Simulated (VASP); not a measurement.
# HCl (P1) in VASP: a series of runs

HCl is run at these levels: PBEsol; tasks: single point.

Everything below comes from runs of VASP 6.6.1. Logs are shortened: lines on timing, memory, paths and dates and some standing lists are left out, and cuts for length are marked.

**1. The cell of the first run**

The typed cell holds 16 atoms: a = 7.971 Å, b = 7.971 Å, c = 7.971 Å, α = 60.00°, β = 60.00°, γ = 60.00°.

**2. Single point, PBEsol**

The input, INCAR:

```
SYSTEM = HCl
PREC = Accurate ; ENCUT = 520
EDIFF = 1E-6 ; ISMEAR = -1
SIGMA = 0.16 ; LREAL = Auto
LASPH = .TRUE. ; NELM = 100
ALGO = Normal ; ISIF = 2
LWAVE = .FALSE. ; LCHARG = .TRUE.
GGA = PS ; LELF = .TRUE.
LVHAR = .TRUE. ; NBANDS = 46
```

The input, KPOINTS:

```
regular mesh
0
G
  3 3 3
  0 0 0
```

The input, POSCAR:

```
HCl
1.0
    0.0000000000      5.6362490000      5.6362490000
    5.6362490000      0.0000000000      5.6362490000
    5.6362490000      5.6362490000      0.0000000000
H Cl
8 8
Direct
   -0.3080062644      0.3272211714     -0.3894966315
   -0.0272521672     -0.6975206383      1.2243958704
    0.1186959625      0.3624751142     -0.2551342214
    0.1735728851      0.7773787141      0.1200621193
    0.7086273158     -0.1172410942     -0.3535684814
    0.2639698849     -0.3762963631      0.7001642404
    0.3318785242      0.2416766896      0.0455533459
    0.8082857943      0.6032735601      0.1082812346
    0.2899978337      0.2609536946      0.1995121223
    0.1885562543      0.1797915600      0.8150189958
    0.3063828443      0.7624130871      0.1667332298
    0.3047771665      0.8143714020      0.6615570036
    0.8167488697      0.2462275886      0.2468130844
    0.7625727678      0.2735595961      0.7818054170
    0.7346286511      0.6801243167      0.2369217542
    0.7361633597      0.7668397901      0.8060502650
```

Potentials or basis: VASP PAW PBE potentials, release 64 (H, Cl).

Run with:

```bash
$ cat potpaw_PBE.64/H/POTCAR potpaw_PBE.64/Cl/POTCAR > POTCAR
$ mpirun -np 1 vasp_std > vasp.out
```

OUTCAR:

```text
SYSTEM = HCl
   PREC = Accurate
   ENCUT = 520
   EDIFF = 1E-6
   ISMEAR = -1
   LREAL = Auto
   LASPH = .TRUE.
   NELM = 100
   ISIF = 2
   GGA = PS

 ion  position               nearest neighbor table
   1  0.692  0.327  0.611-  14 1.52
   2  0.973  0.302  0.224-  13 1.43
   3  0.119  0.362  0.745-  10 1.20
   4  0.174  0.777  0.120-  11 1.22
   5  0.709  0.883  0.646-  16 1.19
   6  0.264  0.624  0.700-  12 1.56
[... 8 lines left out ...]
  15  0.735  0.680  0.237-   8 1.20
  16  0.736  0.767  0.806-   5 1.19

  LATTYP: Found a face centered cubic cell.
 ALAT       =    11.2724980000

  Lattice vectors:

 A1 = (   0.0000000000,   5.6362490000,   5.6362490000)
 A2 = (   5.6362490000,   0.0000000000,   5.6362490000)
 A3 = (   5.6362490000,   5.6362490000,   0.0000000000)

Analysis of symmetry for initial positions (statically):
=====================================================================
 Subroutine PRICEL returns:
 Original cell was already a primitive cell.

 Routine SETGRP: Setting up the symmetry group for a
 face centered cubic supercell.

 Subroutine GETGRP returns: Found  1 space group operations
 (whereof  1 operations were pure point group operations)
 out of a pool of 48 trial point group operations.

The static configuration has the point symmetry C_1 .

Analysis of symmetry for dynamics (positions and initial velocities):
=====================================================================
 Subroutine PRICEL returns:
 Original cell was already a primitive cell.

 Routine SETGRP: Setting up the symmetry group for a
 face centered cubic supercell.

 Subroutine GETGRP returns: Found  1 space group operations
 (whereof  1 operations were pure point group operations)
 out of a pool of 48 trial point group operations.

The dynamic configuration has the point symmetry C_1 .

 Subroutine INISYM returns: Found  1 space group operations
 (whereof  1 operations are pure point group operations),
 and found     1 'primitive' translations

----------------------------------------------------------------------------------------

                                     Primitive cell

  volume of cell :     358.0969

  direct lattice vectors                    reciprocal lattice vectors
     0.000000000  5.636249000  5.636249000    -0.088711482  0.088711482  0.088711482
     5.636249000  0.000000000  5.636249000     0.088711482 -0.088711482  0.088711482
     5.636249000  5.636249000  0.000000000     0.088711482  0.088711482 -0.088711482

  length of vectors
     7.970859777  7.970859777  7.970859777     0.153652794  0.153652794  0.153652794

  position of ions in fractional coordinates (direct lattice)
     0.691993736  0.327221171  0.610503368
     0.972747833  0.302479362  0.224395870
     0.118695962  0.362475114  0.744865779
     0.173572885  0.777378714  0.120062119
     0.708627316  0.882758906  0.646431519
     0.263969885  0.623703637  0.700164240
[... 8 lines left out ...]
     0.734628651  0.680124317  0.236921754
     0.736163360  0.766839790  0.806050265

  ion indices of the primitive-cell ions
   primitive index   ion index
                 1           1
                 2           2
                 3           3
                 4           4
                 5           5
                 6           6
[... 8 lines left out ...]
                15          15
                16          16

----------------------------------------------------------------------------------------

 KPOINTS: regular mesh

Automatic generation of k-mesh.
 Grid dimensions read from file:
 generate k-points for:    3    3    3

 Generating k-lattice:

  Cartesian coordinates                     Fractional coordinates (reciprocal lattice)
    -0.029570494  0.029570494  0.029570494     0.333333333  0.000000000  0.000000000
     0.029570494 -0.029570494  0.029570494     0.000000000  0.333333333  0.000000000
     0.029570494  0.029570494 -0.029570494     0.000000000  0.000000000  0.333333333

  Length of vectors
     0.051217598  0.051217598  0.051217598

  Shift w.r.t. Gamma in fractional coordinates (k-lattice)
     0.000000000  0.000000000  0.000000000

 Subroutine IBZKPT returns following result:
 ===========================================

 Found     14 irreducible k-points:

 Following reciprocal coordinates:
            Coordinates               Weight
  0.000000  0.000000  0.000000      1.000000
  0.333333  0.000000  0.000000      2.000000
  0.000000  0.333333  0.000000      2.000000
  0.000000  0.000000  0.333333      2.000000
  0.333333  0.333333  0.333333      2.000000
  0.333333  0.333333  0.000000      2.000000
  0.000000  0.333333  0.333333      2.000000
  0.333333  0.000000  0.333333      2.000000
 -0.333333  0.333333  0.000000      2.000000
  0.000000 -0.333333  0.333333      2.000000
  0.333333  0.000000 -0.333333      2.000000
  0.333333  0.333333 -0.333333      2.000000
 -0.333333  0.333333 -0.333333      2.000000
  0.333333 -0.333333 -0.333333      2.000000
   k-points           NKPTS =     14   k-points in BZ     NKDIM =     14   number of bands    NBANDS=     46
   number of dos      NEDOS =    301   number of ions     NIONS =     16
   total plane-waves  NPLWV = 216000
   dimension x,y,z NGX =    60 NGY =   60 NGZ =   60
   dimension x,y,z NGXF=   120 NGYF=  120 NGZF=  120
   ions per type =               8   8
   NGX,Y,Z   is equivalent  to a cutoff of  12.51, 12.51, 12.51 a.u.
   NGXF,Y,Z  is equivalent  to a cutoff of  25.03, 25.03, 25.03 a.u.
 SYSTEM =  HCl
   PREC   = accura    normal or accurate (medium, high low for compatibility)
   ISTART =      0    job   : 0-new  1-cont  2-samecut
   ICHARG =      2    charge: 1-file 2-atom 10-const
   ISPIN  =      1    spin polarized calculation?
   LNONCOLLINEAR =      F non collinear calculations
   LSORBIT =      F    spin-orbit coupling
   LASPH  =      T    aspherical Exc in radial PAW
   ENCUT  =  520.0 eV  38.22 Ry    6.18 a.u.  14.82 14.82 14.82*2*pi/ulx,y,z
   NELM   =    100;   NELMIN=  2; NELMDL= -5     # of ELM steps
   EDIFF  = 0.1E-05   stopping-criterion for ELM
   LREAL  =      T    real-space projection
   EDIFFG = 0.1E-04   stopping-criterion for IOM
   NSW    =      0    number of steps for IOM
   IBRION =     -1    ionic relax: 0-MD 1-quasi-New 2-CG
   NFREE  =      0    steps in history (QN), initial steepest desc. (CG)
   ISIF   =      2    stress and relaxation
   ISYM   =      2    0-nonsym 1-usesym 2-fastsym
   POTIM  = 0.5000    time-step for ionic-motion
   TEBEG  =    0.0;   TEEND  =   0.0 temperature during run
   PSTRESS=    0.0 pullay stress
   NELECT =      64.0000    total number of electrons
   NUPDOWN=      -1.0000    fix difference up-down
   EMIN   =  10.00;   EMAX   =-10.00  energy-range for DOS
   EFERMI =   0.00;   METHOD = LEGACY
   ISMEAR =    -1;   SIGMA  =   0.16  broadening in eV -4-tet -1-fermi 0-gaus
   EFERMI_NEDOS =   21; number of points for ismear=-14 and -15
   IALGO  =     38    algorithm
   IMIX   =      4    mixing-type and parameters
     AMIX     =   0.40;   BMIX     =  1.00
     AMIX_MAG =   1.60;   BMIX_MAG =  1.00
  volume/ion in A,a.u.               =      22.38       151.03
  Fermi-wavevector in a.u.,A,eV,Ry     =   0.922149  1.742610 11.569845  0.850360
  Thomas-Fermi vector in A             =   2.047644
   LORBIT       =      0    0 simple, 1 ext, 2 COOP (PROOUT), +10 PAW based schemes
   GGA     = PS    functional components
   LHFCALC =     F    Hartree Fock is set to
   AEXX    =    0.0000 exact exchange contribution
   IVDW    =     0    specifies the selected vdW correction
   LEPSILON=     F    determine dielectric tensor
   LRPA    =     F    only Hartree local field effects (RPA)
 non-spin polarized calculation
  energy-cutoff  :      520.00
  volume of cell :      358.10
 maximum number of plane-waves:      9657
   NGX = 29   NGY = 29   NGZ = 29

 number of electron      64.0000000 magnetization

 Free energy of the ion-electron system (eV)
  ---------------------------------------------------
  ext. energy  EPLUGINS =         0.00000000
  ---------------------------------------------------
  free energy    TOTEN  =       -46.72873997 eV

  energy without entropy =      -46.72869973  energy(sigma->0) =      -46.72871985

 E-fermi :  -0.6940     XC(G=0):  -6.7101

 val. band max:       -2.8022907894   @ k =   0.0000   0.0000   0.0000
 cond. band min:       0.9945227480   @ k =   0.0000   0.0000   0.0000
 fundamental gap:      3.7968135374
 Fermi energy:        -0.6939890462

 k-point     1 :       0.0000    0.0000    0.0000
  band No.  band energies     occupation
      1     -17.6252      2.00000
      2     -17.4298      2.00000
      3     -17.3428      2.00000
      4     -17.0285      2.00000
      5     -16.6780      2.00000
      6     -16.2884      2.00000
[... 36 lines left out ...]
     43       6.1092      0.00000
     44       6.5570      0.00000

 k-point     2 :       0.3333    0.0000    0.0000
  band No.  band energies     occupation
      1     -17.6108      2.00000
      2     -17.4219      2.00000
      3     -17.3641      2.00000
      4     -17.0300      2.00000
      5     -16.6789      2.00000
      6     -16.2894      2.00000
[... 36 lines left out ...]
     43       6.1765      0.00000
     44       6.3297      0.00000

 k-point     3 :       0.0000    0.3333    0.0000
  band No.  band energies     occupation
      1     -17.6120      2.00000
      2     -17.4172      2.00000
      3     -17.3626      2.00000
      4     -17.0378      2.00000
      5     -16.6787      2.00000
      6     -16.2853      2.00000
[... 506 lines left out ...]
     43       6.1257      0.00000
     44       6.3971      0.00000

 k-point    14 :       0.3333   -0.3333   -0.3333
  band No.  band energies     occupation
      1     -17.6031      2.00000
      2     -17.4198      2.00000
      3     -17.3698      2.00000
      4     -17.0334      2.00000
      5     -16.6791      2.00000
      6     -16.2896      2.00000
[... 36 lines left out ...]
     43       6.2116      0.00000
     44       6.4232      0.00000
 [bands above 44 left out]

------------------------ aborting loop because EDIFF is reached ----------------------------------------

  FORCE on cell =-STRESS in cart. coord.  units (eV):
  Direction    XX          YY          ZZ          XY          YZ          ZX
  --------------------------------------------------------------------------------------
  -------------------------------------------------------------------------------------
  Total        8.9228068      5.8805576     -2.1242396      0.9357374     -4.6476340     -3.0053323
  in kB       39.9219333     26.3104685     -9.5041562      4.1866248    -20.7941891    -13.4462932
  external PRESSURE =      18.9094152 kB  Pullay stress =       0.0000000 kB

 VOLUME and BASIS-vectors are now :
 -----------------------------------------------------------------------------
  energy-cutoff  :      520.00
  volume of cell :      358.10
      direct lattice vectors                 reciprocal lattice vectors
     0.000000000  5.636249000  5.636249000    -0.088711482  0.088711482  0.088711482
     5.636249000  0.000000000  5.636249000     0.088711482 -0.088711482  0.088711482
     5.636249000  5.636249000  0.000000000     0.088711482  0.088711482 -0.088711482

 POSITION                                       TOTAL-FORCE (eV/Angst)
 -----------------------------------------------------------------------------------
      5.28525      7.34120      5.74455         1.436841      3.124680      0.326673
      2.96960      6.74740      7.18750        -0.438111     -0.726654     -1.923280
      6.24125      4.86725      2.71200         1.864271     -2.641786      1.832527
      5.05820      1.65500      5.35980        -0.368268     -1.974122     -1.347652
      8.61890      7.63745      8.96945        -0.898515     -3.330622      1.671161
      7.46165      5.43410      5.00315         2.170301      0.008585      3.398045
[... 8 lines left out ...]
      5.16870      5.47590      7.97390         3.830599      1.106298      0.314195
      8.86520      8.69230      8.47130         0.406428      3.034552     -1.278467
 -----------------------------------------------------------------------------------
    total drift:                               -0.000067     -0.001037      0.002078

  FREE ENERGIE OF THE ION-ELECTRON SYSTEM (eV)
  ---------------------------------------------------
  free  energy   TOTEN  =       -46.7287399671 eV

  energy  without entropy=      -46.7286997343  energy(sigma->0) =      -46.72871985
```

It took 3.7 min on 1 thread of AMD EPYC 9R45 (Zen 5), shared host; peak memory 0.49 GiB.

Results:

```
Free energy            : -46.7287 eV
Pressure               : 1.9 GPa
Largest force          : 5.069 eV/Å
Band gap on the k mesh : 3.80 eV
```

Forces on the atoms (eV/Å):
```
H    1.437  3.125  0.327
H   -0.438 -0.727 -1.923
H    1.864 -2.642  1.833
H   -0.368 -1.974 -1.348
H   -0.899 -3.331  1.671
H    2.170  0.009  3.398
H   -4.332 -2.565  0.587
H   -3.149 -0.865 -0.058
Cl   4.329  2.373 -0.738
Cl  -1.892  2.558 -1.348
Cl   0.543  2.098  0.894
Cl  -2.179 -0.022 -3.466
Cl   0.275  1.218  1.476
Cl  -1.598 -3.396 -0.340
Cl   3.831  1.106  0.314
Cl   0.406  3.035 -1.278
```

Levels at points of the mesh, in eV from the valence-band top:
```csv
k point,band 28,band 29,band 30,band 31,band 32,band 33,band 34,band 35,band 36,band 37
"(0.00, 0.00, 0.00)",-0.28,-0.15,-0.11,-0.01,0.00,3.80,5.00,5.53,6.37,6.72
```

Caveat: this functional lacks dispersion, which holds the molecules together, so the pressure and a relaxed volume are unreliable; the PAW data sets were made with another functional, which shifts forces and pressure a little; an odd mesh through Γ misses points on the zone boundary, where band edges can lie.

(Continued in part 2 of 2.)
